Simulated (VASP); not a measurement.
Here is a VASP 6.6.1 calculation.

POSCAR

```
ZnS
1.0
    3.5061188790      0.0000000000      0.0000000000
   -1.7530594395      3.0363880179      0.0000000000
    0.0000000000      0.0000000000      5.7352800000
Zn S
2 2
Direct
    0.3333333333      0.6666666667      0.0000000000
    0.6666666667      0.3333333333      0.5000000000
    0.3333333333      0.6666666667      0.3850000000
    0.6666666667      0.3333333333      0.8850000000
```

Contents of INCAR.step1:

```
  ALGO = Normal
  EDIFF = 1E-5
  ENCUT = 550
  GGA = PE
  GGA_COMPAT = False
  ISMEAR = 0
  LASPH = True
  LCHARG = False
  LREAL = False
  LWAVE = True
  NBANDS = 26
  NELM = 120
  PREC = Accurate
  SIGMA = 0.05
```

Contents of INCAR.step2:

```
  ALGO = Normal
  EDIFF = 1E-6
  ENCUT = 550
  GGA_COMPAT = False
  ISIF = 2
  ISMEAR = 0
  ISTART = 1
  LASPH = True
  LCHARG = False
  LMIXTAU = True
  LREAL = False
  LWAVE = False
  METAGGA = R2SCAN
  NBANDS = 26
  NELM = 120
  PREC = Accurate
  SIGMA = 0.05
```

The input KPOINTS:

```
k-points
0
Gamma
  6 6 4
```

Potentials or basis: VASP PAW PBE potentials, release 64 (Zn, S).

Launch:

```console
$ cat potpaw_PBE.64/Zn/POTCAR potpaw_PBE.64/S/POTCAR > POTCAR
$ cp INCAR.step1 INCAR
$ mpirun -np 1 vasp_std > vasp.out
$ cp INCAR.step2 INCAR
$ mpirun -np 1 vasp_std > vasp.out
```

Q: Predict the band gap on the k mesh.

A: 3.56 eV (least direct gap 3.90 eV).

Q: Estimate the largest force.

A: 0.747 eV/Å.

Q: Estimate the pressure.

A: 34.3 GPa.

Forces in eV/Å, atoms in the order of the input:
```
Zn   0.000  0.000  0.747
Zn   0.000  0.000  0.747
S    0.000  0.000 -0.747
S    0.000  0.000 -0.747
```

Caveat: the cell differs from its parent crystal (strain -0.080 along x and y, -0.080 along z); the stress differs along the axes, from 29 to 37 GPa; the PAW data sets were made with another functional, which shifts forces and pressure a little. A k mesh can miss the band edges.

Run time: the r2SCAN single point behind this (4 atoms in its input) took 3.7 min of wall time on one MPI rank of Intel Xeon 8481C. The host was shared with other jobs.
